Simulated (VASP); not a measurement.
# SrO (Fm-3m) in VASP: single point with LDA

Aim: the single point of SrO with LDA.

Program: VASP 6.6.1. These are calculated values, not measurements. Logs are shortened: lines on timing, memory, paths and dates and some standing lists are left out, and cuts for length are marked.

**1. The cell of the first run**

The structure is cubic, space group Fm-3m (No. 225). The conventional cell has a = 5.065 Å, b = 5.065 Å, c = 5.065 Å, α = 90.00°, β = 90.00°, γ = 90.00°. Sr (site symmetry m-3m) has 6 O at 2.53 Å within 3.3 Å. O (site symmetry m-3m) has 6 Sr at 2.53 Å within 3.3 Å.

**2. Single point, LDA**

Contents of INCAR:

```
PREC = Accurate
ENCUT = 600
EDIFF = 1E-6
ISMEAR = 0
SIGMA = 0.02
LREAL = F
LASPH = T
NELM = 120
ALGO = Normal
ISIF = 2
LWAVE = F
LCHARG = T
GGA = CA
LELF = T
LVHAR = T
NBANDS = 15
GGA_COMPAT = F
```

Contents of KPOINTS:

```
Automatic mesh
0
Gamma
  8 8 8
```

Contents of POSCAR:

```
SrO
1.0
    0.0000000000      2.5323447136      2.5323447136
    2.5323447136      0.0000000000      2.5323447136
    2.5323447136      2.5323447136      0.0000000000
Sr O
1 1
Direct
    0.0000000000      0.0000000000      0.0000000000
    0.5000000000      0.5000000000      0.5000000000
```

Potentials or basis: VASP PAW LDA potentials, release 64 (Sr_sv, O).

Run with:

```console
$ cat potpaw_LDA.64/Sr_sv/POTCAR potpaw_LDA.64/O/POTCAR > POTCAR
$ mpirun -np 1 vasp_std > vasp.out
```

OUTCAR:

```text
PREC = Accurate
   ENCUT = 600
   EDIFF = 1E-6
   ISMEAR = 0
   LREAL = F
   LASPH = T
   NELM = 120
   ISIF = 2
   GGA = CA

 ion  position               nearest neighbor table
   1  0.000  0.000  0.000-   2 2.53   2 2.53   2 2.53   2 2.53   2 2.53   2 2.53
   2  0.500  0.500  0.500-   1 2.53   1 2.53   1 2.53   1 2.53   1 2.53   1 2.53

  LATTYP: Found a face centered cubic cell.
 ALAT       =     5.0646894272

  Lattice vectors:

 A1 = (   0.0000000000,   2.5323447136,   2.5323447136)
 A2 = (   2.5323447136,   0.0000000000,   2.5323447136)
 A3 = (   2.5323447136,   2.5323447136,   0.0000000000)

Analysis of symmetry for initial positions (statically):
=====================================================================
 Subroutine PRICEL returns:
 Original cell was already a primitive cell.

 Routine SETGRP: Setting up the symmetry group for a
 face centered cubic supercell.

 Subroutine GETGRP returns: Found 48 space group operations
 (whereof 48 operations were pure point group operations)
 out of a pool of 48 trial point group operations.

The static configuration has the point symmetry O_h .

Analysis of symmetry for dynamics (positions and initial velocities):
=====================================================================
 Subroutine PRICEL returns:
 Original cell was already a primitive cell.

 Routine SETGRP: Setting up the symmetry group for a
 face centered cubic supercell.

 Subroutine GETGRP returns: Found 48 space group operations
 (whereof 48 operations were pure point group operations)
 out of a pool of 48 trial point group operations.

The dynamic configuration has the point symmetry O_h .

 Subroutine INISYM returns: Found 48 space group operations
 (whereof 48 operations are pure point group operations),
 and found     1 'primitive' translations

----------------------------------------------------------------------------------------

                                     Primitive cell

  volume of cell :      32.4787

  direct lattice vectors                    reciprocal lattice vectors
     0.000000000  2.532344714  2.532344714    -0.197445473  0.197445473  0.197445473
     2.532344714  0.000000000  2.532344714     0.197445473 -0.197445473  0.197445473
     2.532344714  2.532344714  0.000000000     0.197445473  0.197445473 -0.197445473

  length of vectors
     3.581276239  3.581276239  3.581276239     0.341985591  0.341985591  0.341985591

  position of ions in fractional coordinates (direct lattice)
     0.000000000  0.000000000  0.000000000
     0.500000000  0.500000000  0.500000000
[... 89 lines left out ...]
   NUPDOWN=      -1.0000    fix difference up-down
   EMIN   =  10.00;   EMAX   =-10.00  energy-range for DOS
   EFERMI =   0.00;   METHOD = LEGACY
   ISMEAR =     0;   SIGMA  =   0.02  broadening in eV -4-tet -1-fermi 0-gaus
   EFERMI_NEDOS =   21; number of points for ismear=-14 and -15
   IALGO  =     38    algorithm
   IMIX   =      4    mixing-type and parameters
     AMIX     =   0.40;   BMIX     =  1.00
     AMIX_MAG =   1.60;   BMIX_MAG =  1.00
  volume/ion in A,a.u.               =      16.24       109.59
  Fermi-wavevector in a.u.,A,eV,Ry     =   1.292951  2.443323 22.745156  1.671722
  Thomas-Fermi vector in A             =   2.424627
   LORBIT       =      0    0 simple, 1 ext, 2 COOP (PROOUT), +10 PAW based schemes
   GGA     = CA    functional components
   LHFCALC =     F    Hartree Fock is set to
   AEXX    =    0.0000 exact exchange contribution
   IVDW    =     0    specifies the selected vdW correction
   LEPSILON=     F    determine dielectric tensor
   LRPA    =     F    only Hartree local field effects (RPA)
 non-spin polarized calculation
 Gauss-broadening in eV      SIGMA  =   0.02
  energy-cutoff  :      600.00
  volume of cell :       32.48
 maximum number of plane-waves:      1106
 NGX is ok and might be reduce to    30

 number of electron      15.9999999 magnetization

 Free energy of the ion-electron system (eV)
  ---------------------------------------------------
  ext. energy  EPLUGINS =         0.00000000
  ---------------------------------------------------
  free energy    TOTEN  =       -13.38882423 eV

  energy without entropy =      -13.38882423  energy(sigma->0) =      -13.38882423

 E-fermi :   1.7597     XC(G=0): -10.7424

 val. band max:        1.5691989727   @ k =   0.0000   0.0000   0.0000
 cond. band min:       4.6305203533   @ k =   0.5000   0.5000   0.0000
 fundamental gap:      3.0613213805
 Fermi energy:         1.7597447214

 k-point     1 :       0.0000    0.0000    0.0000
  band No.  band energies     occupation
      1     -30.3668      2.00000
      2     -13.2488      2.00000
      3     -12.0397      2.00000
      4     -12.0397      2.00000
      5     -12.0397      2.00000
      6       1.5692      2.00000
      7       1.5692      2.00000
      8       1.5692      2.00000
      9       5.7005      0.00000
     10       7.7675      0.00000
     11       7.7675      0.00000
     12       7.7675      0.00000
     13      10.0985      0.00000
     14      10.0985      0.00000
[... 401 lines left out ...]
      2     -14.6139      2.00000
      3     -12.5111      2.00000
      4     -12.3167      2.00000
      5     -11.1286      2.00000
      6      -0.1097      2.00000
      7       0.6486      2.00000
      8       0.7516      2.00000
      9       7.9833      0.00000
     10       8.3514      0.00000
     11      11.2246      0.00000
     12      11.3167      0.00000
     13      13.6072      0.00000
     14      14.9074      0.00000
     15      15.2671      0.00000

 [... further k-points ...]

------------------------ aborting loop because EDIFF is reached ----------------------------------------

  FORCE on cell =-STRESS in cart. coord.  units (eV):
  Direction    XX          YY          ZZ          XY          YZ          ZX
  --------------------------------------------------------------------------------------
  -------------------------------------------------------------------------------------
  Total        0.1427884      0.1427884      0.1427884     -0.0000000     -0.0000000      0.0000000
  in kB        7.0437696      7.0437696      7.0437696     -0.0000000     -0.0000000      0.0000000
  external PRESSURE =       7.0437696 kB  Pullay stress =       0.0000000 kB

 VOLUME and BASIS-vectors are now :
 -----------------------------------------------------------------------------
  energy-cutoff  :      600.00
  volume of cell :       32.48
      direct lattice vectors                 reciprocal lattice vectors
     0.000000000  2.532344714  2.532344714    -0.197445473  0.197445473  0.197445473
     2.532344714  0.000000000  2.532344714     0.197445473 -0.197445473  0.197445473
     2.532344714  2.532344714  0.000000000     0.197445473  0.197445473 -0.197445473

 POSITION                                       TOTAL-FORCE (eV/Angst)
 -----------------------------------------------------------------------------------
      0.00000      0.00000      0.00000         0.000000      0.000000      0.000000
      2.53234      2.53234      2.53234         0.000000      0.000000     -0.000000
 -----------------------------------------------------------------------------------
    total drift:                                0.000000      0.000000      0.000000

  FREE ENERGIE OF THE ION-ELECTRON SYSTEM (eV)
  ---------------------------------------------------
  free  energy   TOTEN  =       -13.3888242282 eV

  energy  without entropy=      -13.3888242282  energy(sigma->0) =      -13.38882423
```

Wall time 36 s (1 thread of Intel Xeon 8481C, shared host); peak memory 0.16 GiB.

Results:

* Free energy: -13.3888 eV
* Pressure: 0.7 GPa
* Band gap on the k mesh: 3.06 eV (least direct gap 3.11 eV)

A k mesh can miss the band edges. A hybrid or GW would open this gap; LDA tends to underestimate it.
